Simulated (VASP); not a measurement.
# Si (Pm-3m) in VASP: further runs

The runs below take Si through single point, with PBEsol, LDA.

Everything below comes from runs of VASP 6.6.1. Logs are shortened: lines on timing, memory, paths and dates and some standing lists are left out, and cuts for length are marked.

**1. The cell of the first run**

The structure is cubic, space group Pm-3m (No. 221). The conventional cell has a = 2.498 Å, b = 2.498 Å, c = 2.498 Å, α = 90.00°, β = 90.00°, γ = 90.00°. Within 3.3 Å of Si (site symmetry m-3m) lie 6 Si at 2.50 Å.

This isn't the form of Si at room conditions, which is diamond.

**2. Single point, PBEsol (15.59 Å³/atom)**

INCAR reads:

```
  PREC = Accurate
  ENCUT = 500
  EDIFF = 1E-6
  ISMEAR = -1
  SIGMA = 0.03
  LREAL = False
  LASPH = True
  NELM = 120
  ALGO = Normal
  ISIF = 2
  LWAVE = False
  LCHARG = False
  GGA = PS
  NBANDS = 8
  GGA_COMPAT = False
```

KPOINTS reads:

```
Automatic mesh
0
Gamma
  14 14 14
```

POSCAR reads:

```
Si
1.0
    2.4981242250      0.0000000000      0.0000000000
    0.0000000000      2.4981242250      0.0000000000
    0.0000000000      0.0000000000      2.4981242250
Si
1
Direct
    0.0000000000      0.0000000000      0.0000000000
```

Potentials or basis: VASP PAW PBE potentials, release 64 (Si).

Command:

```bash
cat potpaw_PBE.64/Si/POTCAR > POTCAR
mpirun -np 1 vasp_std > vasp.out
```

OUTCAR:

```text
PREC = Accurate
   ENCUT = 500
   EDIFF = 1E-6
   ISMEAR = -1
   LREAL = False
   LASPH = True
   NELM = 120
   ISIF = 2
   GGA = PS

 ion  position               nearest neighbor table
   1  0.000  0.000  0.000-

  LATTYP: Found a simple cubic cell.
 ALAT       =     2.4981242250

  Lattice vectors:

 A1 = (   2.4981242250,   0.0000000000,   0.0000000000)
 A2 = (   0.0000000000,   2.4981242250,   0.0000000000)
 A3 = (   0.0000000000,   0.0000000000,   2.4981242250)

Analysis of symmetry for initial positions (statically):
=====================================================================
 Subroutine PRICEL returns:
 Original cell was already a primitive cell.

 Routine SETGRP: Setting up the symmetry group for a
 simple cubic supercell.

 Subroutine GETGRP returns: Found 48 space group operations
 (whereof 48 operations were pure point group operations)
 out of a pool of 48 trial point group operations.

The static configuration has the point symmetry O_h .

Analysis of symmetry for dynamics (positions and initial velocities):
=====================================================================
 Subroutine PRICEL returns:
 Original cell was already a primitive cell.

 Routine SETGRP: Setting up the symmetry group for a
 simple cubic supercell.

 Subroutine GETGRP returns: Found 48 space group operations
 (whereof 48 operations were pure point group operations)
 out of a pool of 48 trial point group operations.

The dynamic configuration has the point symmetry O_h .

 Subroutine INISYM returns: Found 48 space group operations
 (whereof 48 operations are pure point group operations),
 and found     1 'primitive' translations

----------------------------------------------------------------------------------------

                                     Primitive cell

  volume of cell :      15.5899

  direct lattice vectors                    reciprocal lattice vectors
     2.498124225  0.000000000  0.000000000     0.400300349  0.000000000  0.000000000
     0.000000000  2.498124225  0.000000000     0.000000000  0.400300349  0.000000000
     0.000000000  0.000000000  2.498124225     0.000000000  0.000000000  0.400300349

  length of vectors
     2.498124225  2.498124225  2.498124225     0.400300349  0.400300349  0.400300349

  position of ions in fractional coordinates (direct lattice)
     0.000000000  0.000000000  0.000000000

  ion indices of the primitive-cell ions
   primitive index   ion index
                 1           1

----------------------------------------------------------------------------------------

 KPOINTS: Automatic mesh

Automatic generation of k-mesh.
 Grid dimensions read from file:
 generate k-points for:   14   14   14

 Generating k-lattice:

  Cartesian coordinates                     Fractional coordinates (reciprocal lattice)
     0.028592882  0.000000000  0.000000000     0.071428571  0.000000000  0.000000000
     0.000000000  0.028592882  0.000000000     0.000000000  0.071428571  0.000000000
     0.000000000  0.000000000  0.028592882     0.000000000  0.000000000  0.071428571

  Length of vectors
     0.028592882  0.028592882  0.028592882

  Shift w.r.t. Gamma in fractional coordinates (k-lattice)
     0.000000000  0.000000000  0.000000000

 Subroutine IBZKPT returns following result:
 ===========================================

 Found    120 irreducible k-points:

 Following reciprocal coordinates:
            Coordinates               Weight
  0.000000  0.000000  0.000000      1.000000
  0.071429  0.000000  0.000000      6.000000
  0.142857  0.000000  0.000000      6.000000
  0.214286  0.000000  0.000000      6.000000
  0.285714  0.000000  0.000000      6.000000
  0.357143  0.000000  0.000000      6.000000
[... 16 lines left out ...]
  0.285714  0.214286  0.000000     24.000000
  0.357143  0.214286  0.000000     24.000000
 [... further k-points ...]
   k-points           NKPTS =    120   k-points in BZ     NKDIM =    120   number of bands    NBANDS=      8
   number of dos      NEDOS =    301   number of ions     NIONS =      1
   total plane-waves  NPLWV =   5832
   dimension x,y,z NGX =    18 NGY =   18 NGZ =   18
   dimension x,y,z NGXF=    36 NGYF=   36 NGZF=   36
   ions per type =               1
   NGX,Y,Z   is equivalent  to a cutoff of  11.98, 11.98, 11.98 a.u.
   NGXF,Y,Z  is equivalent  to a cutoff of  23.96, 23.96, 23.96 a.u.
 SYSTEM =  unknown system
   PREC   = accura    normal or accurate (medium, high low for compatibility)
   ISTART =      0    job   : 0-new  1-cont  2-samecut
   ICHARG =      2    charge: 1-file 2-atom 10-const
   ISPIN  =      1    spin polarized calculation?
   LNONCOLLINEAR =      F non collinear calculations
   LSORBIT =      F    spin-orbit coupling
   LASPH  =      T    aspherical Exc in radial PAW
   ENCUT  =  500.0 eV  36.75 Ry    6.06 a.u.   4.55  4.55  4.55*2*pi/ulx,y,z
   NELM   =    120;   NELMIN=  2; NELMDL= -5     # of ELM steps
   EDIFF  = 0.1E-05   stopping-criterion for ELM
   LREAL  =      F    real-space projection
   EDIFFG = 0.1E-04   stopping-criterion for IOM
   NSW    =      0    number of steps for IOM
   IBRION =     -1    ionic relax: 0-MD 1-quasi-New 2-CG
   NFREE  =      0    steps in history (QN), initial steepest desc. (CG)
   ISIF   =      2    stress and relaxation
   ISYM   =      2    0-nonsym 1-usesym 2-fastsym
   POTIM  = 0.5000    time-step for ionic-motion
   TEBEG  =    0.0;   TEEND  =   0.0 temperature during run
   PSTRESS=    0.0 pullay stress
   NELECT =       4.0000    total number of electrons
   NUPDOWN=      -1.0000    fix difference up-down
   EMIN   =  10.00;   EMAX   =-10.00  energy-range for DOS
   EFERMI =   0.00;   METHOD = LEGACY
   ISMEAR =    -1;   SIGMA  =   0.03  broadening in eV -4-tet -1-fermi 0-gaus
   EFERMI_NEDOS =   21; number of points for ismear=-14 and -15
   IALGO  =     38    algorithm
   IMIX   =      4    mixing-type and parameters
     AMIX     =   0.40;   BMIX     =  1.00
     AMIX_MAG =   1.60;   BMIX_MAG =  1.00
  volume/ion in A,a.u.               =      15.59       105.21
  Fermi-wavevector in a.u.,A,eV,Ry     =   1.040273  1.965832 14.723798  1.082169
  Thomas-Fermi vector in A             =   2.174842
   LORBIT       =      0    0 simple, 1 ext, 2 COOP (PROOUT), +10 PAW based schemes
   GGA     = PS    functional components
   LHFCALC =     F    Hartree Fock is set to
   AEXX    =    0.0000 exact exchange contribution
   IVDW    =     0    specifies the selected vdW correction
   LEPSILON=     F    determine dielectric tensor
   LRPA    =     F    only Hartree local field effects (RPA)
 non-spin polarized calculation
  energy-cutoff  :      500.00
  volume of cell :       15.59
 maximum number of plane-waves:       409
   NGX =  9   NGY =  9   NGZ =  9

 number of electron       3.9999999 magnetization

 Free energy of the ion-electron system (eV)
  ---------------------------------------------------
  ext. energy  EPLUGINS =         0.00000000
  ---------------------------------------------------
  free energy    TOTEN  =        -5.48978941 eV

  energy without entropy =       -5.48946676  energy(sigma->0) =       -5.48962809

 E-fermi :   8.7556     XC(G=0): -10.8442

 val. band max:        8.6595960883   @ k =   0.5000   0.4286   0.2857
 cond. band min:       8.8193932183   @ k =   0.5000   0.5000   0.4286
 fundamental gap:      0.1597971301
 Fermi energy:         8.7556061565

 k-point     1 :       0.0000    0.0000    0.0000
  band No.  band energies     occupation
      1      -4.8351      2.00000
      2      16.1595      0.00000
      3      16.1595      0.00000
      4      16.6140      0.00000
      5      16.6140      0.00000
      6      16.6140      0.00000
      7      24.7148      0.00000
      8      33.9281      0.00000

 k-point     2 :       0.0714    0.0000    0.0000
  band No.  band energies     occupation
      1      -4.7186      2.00000
      2      13.8685      0.00000
      3      16.2540      0.00000
      4      16.7105      0.00000
      5      16.7105      0.00000
      6      18.7211      0.00000
      7      25.1474      0.00000
      8      33.0777      0.00000

 k-point     3 :       0.1429    0.0000    0.0000
  band No.  band energies     occupation
      1      -4.3699      2.00000
      2      11.3707      0.00000
      3      16.5321      0.00000
      4      16.9988      0.00000
      5      16.9988      0.00000
      6      20.6012      0.00000
      7      26.4793      0.00000
      8      31.2532      0.00000

 k-point     4 :       0.2143    0.0000    0.0000
  band No.  band energies     occupation
      1      -3.7922      2.00000
      2       8.9710      0.00152
      3      16.9753      0.00000
      4      17.4741      0.00000
      5      17.4741      0.00000
      6      22.0138      0.00000
      7      28.4966      0.00000
      8      29.2178      0.00000

 k-point     5 :       0.2857    0.0000    0.0000
  band No.  band energies     occupation
      1      -2.9924      2.00000
      2       6.7251      2.00000
      3      17.5435      0.00000
      4      18.1242      0.00000
      5      18.1242      0.00000
      6      23.2056      0.00000
      7      27.2562      0.00000
      8      27.2562      0.00000

 k-point     6 :       0.3571    0.0000    0.0000
  band No.  band energies     occupation
      1      -1.9870      2.00000
      2       4.6744      2.00000
      3      18.1571      0.00000
      4      18.9154      0.00000
      5      18.9154      0.00000
      6      24.3600      0.00000
      7      25.4954      0.00000
      8      25.4954      0.00000

 k-point     7 :       0.4286    0.0000    0.0000
  band No.  band energies     occupation
      1      -0.8371      2.00000
      2       2.8930      2.00000
      3      18.6697      0.00000
      4      19.7345      0.00000
      5      19.7345      0.00000
      6      24.0849      0.00000
      7      24.0849      0.00000
      8      25.4607      0.00000

 k-point     8 :       0.5000    0.0000    0.0000
  band No.  band energies     occupation
      1      -0.0385      2.00000
      2       1.8832      2.00000
      3      18.8783      0.00000
      4      20.1701      0.00000
      5      20.1701      0.00000
      6      23.4508      0.00000
      7      23.4508      0.00000
      8      26.0565      0.00000

 k-point     9 :       0.0714    0.0714    0.0000
  band No.  band energies     occupation
      1      -4.6021      2.00000
      2      13.5553      0.00000
      3      14.5263      0.00000
      4      16.8069      0.00000
      5      17.9112      0.00000
      6      19.6262      0.00000
      7      25.5099      0.00000
      8      32.1153      0.00000

 k-point    10 :       0.1429    0.0714    0.0000
  band No.  band energies     occupation
      1      -4.2536      2.00000
      2      11.4194      0.00000
      3      14.4870      0.00000
      4      17.0949      0.00000
      5      18.3920      0.00000
      6      21.3979      0.00000
      7      26.6487      0.00000
      8      30.2054      0.00000
[... 78 lines left out ...]
 k-point    18 :       0.2857    0.1429    0.0000
  band No.  band energies     occupation
      1      -2.5305      2.00000
      2       7.1179      2.00000
      3      13.2004      0.00000
      4      18.5012      0.00000
      5      20.2309      0.00000
      6      23.6267      0.00000
      7      26.2425      0.00000
      8      27.5888      0.00000

 k-point    19 :       0.3571    0.1429    0.0000
  band No.  band energies     occupation
      1      -1.5265      2.00000
      2       5.0933      2.00000
      3      13.9885      0.00000
      4      19.2871      0.00000
      5      20.2748      0.00000
      6      22.5806      0.00000
      7      25.8461      0.00000
      8      27.0338      0.00000

 k-point    20 :       0.4286    0.1429    0.0000
  band No.  band energies     occupation
      1      -0.3768      2.00000
      2       3.3220      2.00000
      3      14.7859      0.00000
      4      19.4757      0.00000
      5      20.0986      0.00000
      6      22.6645      0.00000
      7      24.4497      0.00000
      8      27.3072      0.00000

 k-point    21 :       0.5000    0.1429    0.0000
  band No.  band energies     occupation
      1       0.4263      2.00000
      2       2.3104      2.00000
      3      15.1863      0.00000
      4      18.9763      0.00000
      5      20.5285      0.00000
      6      22.8654      0.00000
      7      23.8235      0.00000
      8      27.2352      0.00000

 k-point    22 :       0.2143    0.2143    0.0000
  band No.  band energies     occupation
      1      -2.7536      2.00000
      2       9.1978      0.00000
      3      10.8250      0.00000
      4      18.3245      0.00000
      5      20.1294      0.00000
      6      23.6325      0.00000
      7      27.1259      0.00000
      8      29.5842      0.00000

 k-point    23 :       0.2857    0.2143    0.0000
  band No.  band energies     occupation
      1      -1.9569      2.00000
      2       7.5512      2.00000
      3      10.9455      0.00000
      4      18.9664      0.00000
      5      19.7679      0.00000
      6      22.6809      0.00000
      7      27.9635      0.00000
      8      28.6159      0.00000

 k-point    24 :       0.3571    0.2143    0.0000
  band No.  band energies     occupation
      1      -0.9547      2.00000
      2       5.6002      2.00000
      3      11.7090      0.00000
      4      18.4369      0.00000
      5      19.7459      0.00000
      6      23.0055      0.00000
      7      26.2599      0.00000
      8      28.8590      0.00000

 [... further k-points ...]
[... 5 lines left out ...]
  --------------------------------------------------------------------------------------
  -------------------------------------------------------------------------------------
  Total        0.2238919      0.2238919      0.2238919     -0.0000000      0.0000000      0.0000000
  in kB       23.0094867     23.0094867     23.0094867     -0.0000000      0.0000000      0.0000000
  external PRESSURE =      23.0094867 kB  Pullay stress =       0.0000000 kB

 VOLUME and BASIS-vectors are now :
 -----------------------------------------------------------------------------
  energy-cutoff  :      500.00
  volume of cell :       15.59
      direct lattice vectors                 reciprocal lattice vectors
     2.498124225  0.000000000  0.000000000     0.400300349  0.000000000  0.000000000
     0.000000000  2.498124225  0.000000000     0.000000000  0.400300349  0.000000000
     0.000000000  0.000000000  2.498124225     0.000000000  0.000000000  0.400300349

 POSITION                                       TOTAL-FORCE (eV/Angst)
 -----------------------------------------------------------------------------------
      0.00000      0.00000      0.00000         0.000000      0.000000      0.000000
 -----------------------------------------------------------------------------------
    total drift:                                0.000000      0.000000      0.000000

  FREE ENERGIE OF THE ION-ELECTRON SYSTEM (eV)
  ---------------------------------------------------
  free  energy   TOTEN  =        -5.4897894066 eV

  energy  without entropy=       -5.4894667643  energy(sigma->0) =       -5.48962809
```

Wall time 5.6 s (1 thread of Intel Xeon 6975P-C (Granite Rapids), shared host); peak memory 0.12 GiB.

What came out:

```
Free energy            : -5.4898 eV
Pressure               : 2.3 GPa
Band gap on the k mesh : zero (bands 2 and 3 overlap by 10.46 eV)
```

Caveat: the PAW data sets were made with another functional, which shifts forces and pressure a little.

**3. Single point, LDA**

This run uses another cell than the first one, of 16.24 Å³/atom.

INCAR reads:

```
SYSTEM = Si
PREC = Accurate
ENCUT = 500
EDIFF = 1E-6
ISMEAR = -1
SIGMA = 0.03
LREAL = .FALSE.
LASPH = .TRUE.
NELM = 120
ALGO = Normal
ISIF = 2
LWAVE = .FALSE.
LCHARG = .FALSE.
GGA = CA
NBANDS = 8
GGA_COMPAT = .FALSE.
```

KPOINTS reads:

```
Automatic mesh
0
G
  14 14 14
  0 0 0
```

POSCAR reads:

```
Si
1.0
    2.5323493578      0.0000000000      0.0000000000
    0.0000000000      2.5323493578      0.0000000000
    0.0000000000      0.0000000000      2.5323493578
Si
1
Direct
    0.0000000000      0.0000000000      0.0000000000
```

Potentials or basis: VASP PAW LDA potentials, release 64 (Si).

Command:

```bash
cat potpaw_LDA.64/Si/POTCAR > POTCAR
mpirun -np 1 vasp_std > vasp.out
```

It took 5.7 s on 1 thread of Intel Xeon 6975P-C (Granite Rapids), shared host; peak memory 0.11 GiB.

The run converged. Its results:

```
Free energy            : -5.6820 eV
Pressure               : -3.6 GPa
Band gap on the k mesh : zero (bands 2 and 3 overlap by 10.32 eV)
```

Levels at points of the mesh, in eV from the Fermi level:
```tsv
k point	band 1	band 2	band 3	band 4	band 5	band 6	band 7
(0.00, 0.00, 0.00)	-13.14	7.47	7.47	7.58	7.58	7.58	15.49
(0.50, 0.00, 0.00)	-8.58	-6.48	10.06	10.87	10.87	14.52	14.52
(0.50, 0.50, 0.00)	-3.52	-2.85	-2.85	1.51	14.03	17.10	17.10
(0.50, 0.50, 0.50)	0.53	0.53	0.53	3.36	5.16	5.16	5.16
```

Caveat: the cell stands under tension.

The gap in the log of VASP goes by the Fermi energy; the results here count the filled bands.